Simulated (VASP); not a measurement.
GaP (zincblende type): single point with PBE

GaP (zincblende type):

```
CELL_PARAMETERS angstrom
0.00000 2.75299 2.75299
2.75299 0.00000 2.75299
2.75299 2.75299 0.00000
ATOMIC_POSITIONS crystal
Ga 0.00000 0.00000 0.00000
P 0.25000 0.25000 0.25000
```

```json
{
 "Program": "VASP 6.6.1",
 "Task": "single point",
 "Functional": "PBE",
 "Potentials or basis": "VASP PAW PBE potentials, release 64 (Ga_d, P)",
 "Cutoff": "520 eV",
 "k mesh": "11 × 11 × 11",
 "Occupations": "fermi-dirac, width 0.02 eV",
 "Spin": "no spin polarisation"
}
```

The pressure is 0.0 GPa and the band gap on the k mesh is 1.58 eV.

Levels at points of the mesh, in eV from the valence-band top:
| k point | band 5 | band 6 | band 7 | band 8 | band 9 | band 10 | band 11 | band 12 | band 13 | band 14 |
| --- | --- | --- | --- | --- | --- | --- | --- | --- | --- | --- |
| (0.00, 0.00, 0.00) | -14.41 | -12.27 | 0.00 | 0.00 | 0.00 | 1.58 | 3.90 | 3.90 | 3.90 | 8.68 |

Wall time 40 s on 1 thread of Intel(R) Xeon(R) 6975P-C (Granite Rapids) (shared host), peak memory 0.18 GiB.

Caveat: an odd mesh through Γ misses points on the zone boundary, where band edges can lie.
